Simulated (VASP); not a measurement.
Zn3S4:

```
Zn S
1.0
     5.10000    0.00000    0.00000
     0.00000    5.10000    0.00000
     0.00000    0.00000    5.10000
Zn S
3 4
Direct
  0.50000 0.00000 0.50000
  0.00000 0.50000 0.50000
  0.50000 0.50000 0.00000
  0.75000 0.75000 0.25000
  0.25000 0.25000 0.25000
  0.75000 0.25000 0.75000
  0.25000 0.75000 0.75000
```

This cell differs from its parent crystal: atoms taken out.

| Property | Result |
| --- | --- |
| Program | VASP 6.6.1 |
| Task | relaxation of cell and atoms |
| Functional | PBE |
| Potentials or basis | VASP PAW PBE potentials, release 64 (Zn, S) |
| Cutoff | 500 eV |
| k mesh | 3 × 3 × 3 |
| Occupations | gaussian, width 0.2 eV |
| Spin | no spin polarisation |

At the start: pressure 11.7 GPa; volume 18.95 Å³/atom.

Task: Where does the relaxation end?

Result: Over 3 steps the energy falls by 96.2 meV/atom and the volume is 21.57 Å³/atom (+13.8 %); space group P-43m (No. 215, to 0.1 Å) before and after.

Step by step:
```
step  energy change (eV)  largest force (eV/Å)  pressure (GPa)  volume (Å³)
   1              0.0000                1.1353           11.69       132.65
   2             -0.5365                0.3316           -3.73       161.02
   3             -0.6733                0.0597           -0.07       151.01
```

Final structure:
```
Zn S
1.0
     5.32517    0.00000    0.00000
     0.00000    5.32517    0.00000
     0.00000    0.00000    5.32517
Zn S
3 4
Direct
  0.50000 0.00000 0.50000
  0.00000 0.50000 0.50000
  0.50000 0.50000 0.00000
  0.75423 0.75423 0.24577
  0.24577 0.24577 0.24577
  0.75423 0.24577 0.75423
  0.24577 0.75423 0.75423
```

Caveat: the k points lie up to 0.39 Å⁻¹ apart in the final cell, too coarse for converged energies and pressures of a metal; the cell differs from its parent crystal (atoms taken out).

The PBE cell relaxation behind this (7 atoms in its input) took 3 min on one MPI rank of Intel Xeon (Emerald Rapids). Launch command: `mpirun -np 1 vasp_std > vasp.out`. The host was shared with other jobs, which can slow a run.
